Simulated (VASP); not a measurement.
# BeCd2Te3 (P-3m1) in VASP: single point with PBE

Aim: the single point of BeCd2Te3 with PBE.

Everything below comes from runs of VASP 6.6.1. Logs are shortened: lines on timing, memory, paths and dates and some standing lists are left out, and cuts for length are marked.

## 1. The cell of the first run

The structure is trigonal, space group P-3m1 (No. 164). The conventional cell has a = 4.365 Å, b = 4.365 Å, c = 11.795 Å, α = 90.00°, β = 90.00°, γ = 120.00°. Within 3.0 Å of Be (site symmetry -3m) lie 2 Te at 2.25 Å. Cd (site symmetry 3m) has 6 Te at 3.06 to 3.16 Å within 4.0 Å. Within 3.1 Å of Te (site symmetry 3m) lie 1 Be at 2.25 Å and 3 Cd at 3.06 Å. Te (site symmetry -3m) has 6 Cd at 3.16 Å and 8 Te at 3.65 to 4.37 Å within 4.4 Å.

The cell was generated, and may not be a known phase.

## 2. Single point, PBE

Contents of INCAR:

```
SYSTEM = BeCd2Te3
PREC = Accurate
ENCUT = 600
EDIFF = 1E-6
ISMEAR = 0
SIGMA = 0.2
LREAL = .False.
LASPH = .True.
NELM = 120
ALGO = Normal
ISIF = 2
LWAVE = .False.
LCHARG = .False.
GGA = PE
NBANDS = 31
GGA_COMPAT = .False.
```

Contents of KPOINTS:

```
regular mesh
0
Gamma
  4 4 2
  0 0 0
```

Contents of POSCAR:

```
BeCd2Te3
1.0
    4.3654365912      0.0000000000      0.0000000000
   -2.1827182956      3.7805789866      0.0000000000
    0.0000000000      0.0000000000     11.7949906649
Be Cd Te
1 2 3
Direct
    0.0000000000      0.0000000000      0.5000000000
    0.3333333333      0.6666666667      0.8380279253
    0.6666666667      0.3333333333      0.1619720747
    0.0000000000      0.0000000000      0.6903402771
    0.0000000000      0.0000000000      0.3096597229
    0.0000000000      0.0000000000      0.0000000000
```

Potentials or basis: VASP PAW PBE potentials, release 64 (Be, Cd, Te).

Run with:

```
cat potpaw_PBE.64/Be/POTCAR potpaw_PBE.64/Cd/POTCAR potpaw_PBE.64/Te/POTCAR > POTCAR
mpirun -np 1 vasp_std > vasp.out
```

OUTCAR:

```text
SYSTEM = BeCd2Te3
   PREC = Accurate
   ENCUT = 600
   EDIFF = 1E-6
   ISMEAR = 0
   LREAL = .False.
   LASPH = .True.
   NELM = 120
   ISIF = 2
   GGA = PE

 ion  position               nearest neighbor table
   1  0.000  0.000  0.500-   4 2.25   5 2.25
   2  0.333  0.667  0.838-   4 3.06   4 3.06   4 3.06   6 3.16   6 3.16   6 3.16
   3  0.667  0.333  0.162-   5 3.06   5 3.06   5 3.06   6 3.16   6 3.16   6 3.16
   4  0.000  0.000  0.690-   1 2.25   2 3.06   2 3.06   2 3.06   6 3.65
   5  0.000  0.000  0.310-   1 2.25   3 3.06   3 3.06   3 3.06   6 3.65
   6  0.000  0.000  0.000-   2 3.16   3 3.16   3 3.16   2 3.16   3 3.16   2 3.16   4 3.65   5 3.65

  LATTYP: Found a hexagonal cell.
 ALAT       =     4.3654365912
 C/A-ratio  =     2.7019040177

  Lattice vectors:

 A1 = (   4.3654365912,   0.0000000000,   0.0000000000)
 A2 = (  -2.1827182956,   3.7805789866,   0.0000000000)
 A3 = (   0.0000000000,   0.0000000000,  11.7949906649)

Analysis of symmetry for initial positions (statically):
=====================================================================
 Subroutine PRICEL returns:
 Original cell was already a primitive cell.

 Routine SETGRP: Setting up the symmetry group for a
 hexagonal supercell.

 Subroutine GETGRP returns: Found 12 space group operations
 (whereof 12 operations were pure point group operations)
 out of a pool of 24 trial point group operations.

The static configuration has the point symmetry D_3d.

Analysis of symmetry for dynamics (positions and initial velocities):
=====================================================================
 Subroutine PRICEL returns:
 Original cell was already a primitive cell.

 Routine SETGRP: Setting up the symmetry group for a
 hexagonal supercell.

 Subroutine GETGRP returns: Found 12 space group operations
 (whereof 12 operations were pure point group operations)
 out of a pool of 24 trial point group operations.

The dynamic configuration has the point symmetry D_3d.

 Subroutine INISYM returns: Found 12 space group operations
 (whereof 12 operations are pure point group operations),
 and found     1 'primitive' translations

----------------------------------------------------------------------------------------

                                     Primitive cell

  volume of cell :     194.6631

  direct lattice vectors                    reciprocal lattice vectors
     4.365436591  0.000000000  0.000000000     0.229072162  0.132254875  0.000000000
    -2.182718296  3.780578987  0.000000000     0.000000000  0.264509749  0.000000000
     0.000000000  0.000000000 11.794990665     0.000000000  0.000000000  0.084781754

  length of vectors
     4.365436591  4.365436591 11.794990665     0.264509749  0.264509749  0.084781754

  position of ions in fractional coordinates (direct lattice)
     0.000000000  0.000000000  0.500000000
     0.333333333  0.666666667  0.838027925
     0.666666667  0.333333333  0.161972075
     0.000000000  0.000000000  0.690340277
     0.000000000  0.000000000  0.309659723
     0.000000000  0.000000000  0.000000000

  ion indices of the primitive-cell ions
   primitive index   ion index
                 1           1
                 2           2
                 3           3
                 4           4
                 5           5
                 6           6

----------------------------------------------------------------------------------------

 KPOINTS: regular mesh

Automatic generation of k-mesh.
 Grid dimensions read from file:
 generate k-points for:    4    4    2

 Generating k-lattice:

  Cartesian coordinates                     Fractional coordinates (reciprocal lattice)
     0.057268041  0.033063719  0.000000000     0.250000000 -0.000000000  0.000000000
     0.000000000  0.066127437  0.000000000     0.000000000  0.250000000  0.000000000
     0.000000000  0.000000000  0.042390877     0.000000000  0.000000000  0.500000000

  Length of vectors
     0.066127437  0.066127437  0.042390877

  Shift w.r.t. Gamma in fractional coordinates (k-lattice)
     0.000000000  0.000000000  0.000000000

 Subroutine IBZKPT returns following result:
 ===========================================

 Found      8 irreducible k-points:

 Following reciprocal coordinates:
            Coordinates               Weight
  0.000000  0.000000  0.000000      1.000000
  0.250000  0.000000  0.000000      6.000000
  0.500000  0.000000  0.000000      3.000000
  0.250000  0.250000  0.000000      6.000000
  0.000000  0.000000  0.500000      1.000000
  0.250000  0.000000  0.500000      6.000000
  0.500000  0.000000  0.500000      3.000000
  0.250000  0.250000  0.500000      6.000000
   k-points           NKPTS =      8   k-points in BZ     NKDIM =      8   number of bands    NBANDS=     31
   number of dos      NEDOS =    301   number of ions     NIONS =      6
   total plane-waves  NPLWV = 124416
   dimension x,y,z NGX =    36 NGY =   36 NGZ =   96
   dimension x,y,z NGXF=    72 NGYF=   72 NGZF=  192
   ions per type =               1   2   3
   NGX,Y,Z   is equivalent  to a cutoff of  13.71, 13.71, 13.53 a.u.
   NGXF,Y,Z  is equivalent  to a cutoff of  27.42, 27.42, 27.06 a.u.
 SYSTEM =  BeCd2Te3
   PREC   = accura    normal or accurate (medium, high low for compatibility)
   ISTART =      0    job   : 0-new  1-cont  2-samecut
   ICHARG =      2    charge: 1-file 2-atom 10-const
   ISPIN  =      1    spin polarized calculation?
   LNONCOLLINEAR =      F non collinear calculations
   LSORBIT =      F    spin-orbit coupling
   LASPH  =      T    aspherical Exc in radial PAW
   ENCUT  =  600.0 eV  44.10 Ry    6.64 a.u.   8.72  8.72 23.56*2*pi/ulx,y,z
   NELM   =    120;   NELMIN=  2; NELMDL= -5     # of ELM steps
   EDIFF  = 0.1E-05   stopping-criterion for ELM
   LREAL  =      F    real-space projection
   EDIFFG = 0.1E-04   stopping-criterion for IOM
   NSW    =      0    number of steps for IOM
   IBRION =     -1    ionic relax: 0-MD 1-quasi-New 2-CG
   NFREE  =      0    steps in history (QN), initial steepest desc. (CG)
   ISIF   =      2    stress and relaxation
   ISYM   =      2    0-nonsym 1-usesym 2-fastsym
   POTIM  = 0.5000    time-step for ionic-motion
   TEBEG  =    0.0;   TEEND  =   0.0 temperature during run
   PSTRESS=    0.0 pullay stress
   NELECT =      44.0000    total number of electrons
   NUPDOWN=      -1.0000    fix difference up-down
   EMIN   =  10.00;   EMAX   =-10.00  energy-range for DOS
   EFERMI =   0.00;   METHOD = LEGACY
   ISMEAR =     0;   SIGMA  =   0.20  broadening in eV -4-tet -1-fermi 0-gaus
   EFERMI_NEDOS =   21; number of points for ismear=-14 and -15
   IALGO  =     38    algorithm
   IMIX   =      4    mixing-type and parameters
     AMIX     =   0.40;   BMIX     =  1.00
     AMIX_MAG =   1.60;   BMIX_MAG =  1.00
  volume/ion in A,a.u.               =      32.44       218.94
  Fermi-wavevector in a.u.,A,eV,Ry     =   0.997236  1.884502 13.530711  0.994479
  Thomas-Fermi vector in A             =   2.129378
   LORBIT       =      0    0 simple, 1 ext, 2 COOP (PROOUT), +10 PAW based schemes
   GGA     = PE    functional components
   LHFCALC =     F    Hartree Fock is set to
   AEXX    =    0.0000 exact exchange contribution
   IVDW    =     0    specifies the selected vdW correction
   LEPSILON=     F    determine dielectric tensor
   LRPA    =     F    only Hartree local field effects (RPA)
 non-spin polarized calculation
 Gauss-broadening in eV      SIGMA  =   0.20
  energy-cutoff  :      600.00
  volume of cell :      194.66
 maximum number of plane-waves:      6524
 NGX is ok and might be reduce to    36

 number of electron      44.0000007 magnetization

 Free energy of the ion-electron system (eV)
  ---------------------------------------------------
  ext. energy  EPLUGINS =         0.00000000
  ---------------------------------------------------
  free energy    TOTEN  =       -14.41367828 eV

  energy without entropy =      -14.36637085  energy(sigma->0) =      -14.39002457

 E-fermi :   2.7846     XC(G=0):  -8.4806

 val. band max:        2.7683625771   @ k =   0.0000   0.0000   0.0000
 cond. band min:       2.8643623799   @ k =   0.5000   0.0000   0.0000
 fundamental gap:      0.0959998027
 Fermi energy:         2.7845837049

 k-point     1 :       0.0000    0.0000    0.0000
  band No.  band energies     occupation
      1      -8.6202      2.00000
      2      -8.2269      2.00000
      3      -7.8150      2.00000
      4      -5.6923      2.00000
      5      -5.6923      2.00000
      6      -5.6805      2.00000
[... 23 lines left out ...]
     30       7.3500      0.00000
     31       8.2469      0.00000

 k-point     2 :       0.2500    0.0000    0.0000
  band No.  band energies     occupation
      1      -8.3687      2.00000
      2      -8.0477      2.00000
      3      -7.7035      2.00000
      4      -5.6843      2.00000
      5      -5.6621      2.00000
      6      -5.6591      2.00000
[... 23 lines left out ...]
     30       7.8678      0.00000
     31       8.0557      0.00000

 k-point     3 :       0.5000    0.0000    0.0000
  band No.  band energies     occupation
      1      -8.0892      2.00000
      2      -7.8595      2.00000
      3      -7.5904      2.00000
      4      -5.7160      2.00000
      5      -5.6798      2.00000
      6      -5.6219      2.00000
[... 23 lines left out ...]
     30       7.5996      0.00000
     31       8.2490      0.00000

 k-point     4 :       0.2500    0.2500    0.0000
  band No.  band energies     occupation
      1      -8.0939      2.00000
      2      -7.8604      2.00000
      3      -7.5886      2.00000
      4      -5.7011      2.00000
      5      -5.6755      2.00000
      6      -5.6629      2.00000
[... 23 lines left out ...]
     30       8.4503      0.00000
     31       8.8436      0.00000

 k-point     5 :       0.0000    0.0000    0.5000
  band No.  band energies     occupation
      1      -8.5798      2.00000
      2      -8.3207      2.00000
      3      -7.7521      2.00000
      4      -5.6923      2.00000
      5      -5.6923      2.00000
      6      -5.6807      2.00000
[... 23 lines left out ...]
     30       7.7720      0.00000
     31       8.0618      0.00000

 k-point     6 :       0.2500    0.0000    0.5000
  band No.  band energies     occupation
      1      -8.3290      2.00000
      2      -8.1309      2.00000
      3      -7.6554      2.00000
      4      -5.6862      2.00000
      5      -5.6590      2.00000
      6      -5.6572      2.00000
[... 23 lines left out ...]
     30       8.1102      0.00000
     31       8.6443      0.00000

 k-point     7 :       0.5000    0.0000    0.5000
  band No.  band energies     occupation
      1      -8.0513      2.00000
      2      -7.9283      2.00000
      3      -7.5580      2.00000
      4      -5.7168      2.00000
      5      -5.6795      2.00000
      6      -5.6221      2.00000
[... 23 lines left out ...]
     30       7.9443      0.00000
     31       8.6255      0.00000

 k-point     8 :       0.2500    0.2500    0.5000
  band No.  band energies     occupation
      1      -8.0559      2.00000
      2      -7.9295      2.00000
      3      -7.5559      2.00000
      4      -5.7013      2.00000
      5      -5.6757      2.00000
      6      -5.6638      2.00000
[... 23 lines left out ...]
     30       8.0073      0.00000
     31       8.8254      0.00000

------------------------ aborting loop because EDIFF is reached ----------------------------------------

  FORCE on cell =-STRESS in cart. coord.  units (eV):
  Direction    XX          YY          ZZ          XY          YZ          ZX
  --------------------------------------------------------------------------------------
  -------------------------------------------------------------------------------------
  Total        0.0671165      0.0671165      0.4539069      0.0000000      0.0000000      0.0000000
  in kB        0.5524029      0.5524029      3.7358875      0.0000000      0.0000000      0.0000000
  external PRESSURE =       1.6135645 kB  Pullay stress =       0.0000000 kB

 VOLUME and BASIS-vectors are now :
 -----------------------------------------------------------------------------
  energy-cutoff  :      600.00
  volume of cell :      194.66
      direct lattice vectors                 reciprocal lattice vectors
     4.365436591  0.000000000  0.000000000     0.229072162  0.132254875  0.000000000
    -2.182718296  3.780578987  0.000000000     0.000000000  0.264509749  0.000000000
     0.000000000  0.000000000 11.794990665     0.000000000  0.000000000  0.084781754

 POSITION                                       TOTAL-FORCE (eV/Angst)
 -----------------------------------------------------------------------------------
      0.00000      0.00000      5.89750         0.000000      0.000000      0.000000
     -0.00000      2.52039      9.88453        -0.000000      0.000000      0.003220
      2.18272      1.26019      1.91046         0.000000      0.000000     -0.003220
      0.00000      0.00000      8.14256         0.000000      0.000000     -0.000329
      0.00000      0.00000      3.65243        -0.000000     -0.000000      0.000329
      0.00000      0.00000      0.00000         0.000000      0.000000      0.000000
 -----------------------------------------------------------------------------------
    total drift:                                0.000000      0.000000     -0.000000

  FREE ENERGIE OF THE ION-ELECTRON SYSTEM (eV)
  ---------------------------------------------------
  free  energy   TOTEN  =       -14.4136782824 eV

  energy  without entropy=      -14.3663708480  energy(sigma->0) =      -14.39002457
```

It took 85 s on 1 thread of Intel Xeon 8481C, shared host; peak memory 0.37 GiB.

What came out:

| Property | Result |
| --- | --- |
| Free energy | -14.4137 eV |
| Pressure | 0.2 GPa |
| Largest force | 0.003 eV/Å |
| Band gap on the k mesh | zero (bands 22 and 23 overlap by 0.42 eV) |

Forces on the atoms (eV/Å):
```
Be   0.000  0.000  0.000
Cd   0.000  0.000  0.003
Cd   0.000  0.000 -0.003
Te   0.000  0.000  0.000
Te   0.000  0.000  0.000
Te   0.000  0.000  0.000
```

Caveat: the k points lie up to 0.42 Å⁻¹ apart; semilocal functionals underestimate gaps, and a narrow one can read as zero; spin-orbit coupling is left out, which moves the levels of the heavy elements.

The gap in the log of VASP goes by the Fermi energy; the results here count the filled bands.